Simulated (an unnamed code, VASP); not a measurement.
Two plane-wave programs on PdSeO

```xyz
3
Lattice="3.1713 0.0000 0.0000 -1.5856 2.7464 0.0000 0.0000 0.0000 29.7665" Properties=species:S:1:pos:R:3 pbc="T T T"
Pd    0.0000    1.8309    9.2302
O     1.5856    0.9155   10.3095
Se    1.5856    0.9155    7.4603
```

Alike in both runs: task single point; functional PBE; k mesh 12 × 12 × 1; occupations fermi-dirac, width 0.02 eV; no spin polarisation.

|  | VASP | unnamed code |
| --- | --- | --- |
| version | VASP 6.6.1 | unnamed code |
| potentials or method | VASP PAW PBE potentials, release 64 (Pd, O, Se) | plane waves, PAW |
| plane-wave cutoff (eV) | 520 | 420 |
| valence electrons in the cell | 22 | 40 |

```csv
,VASP,unnamed code,unnamed code less VASP
rms of the force components (eV/Å),0.139,0.134,-0.0050
```

Atom by atom the forces differ by 0.005 eV/Å (rms over components). VASP's potentials hold 22 valence electrons a cell and the unnamed code's 40, so a difference there can come from the potentials and not from the codes.

How long it took:

- unnamed code: 5.5 s of wall time on 4 threads of an Arm Neoverse V2, started by `dft run input.yaml --threads 4 --pin off --max-ram 5529MiB --backend cpu --events-out ev --progress --plain --runs-dir out`.

Each run was timed once on a shared host, so it is rough. A run may also have computed things that aren't shown. The unnamed code was a development build.
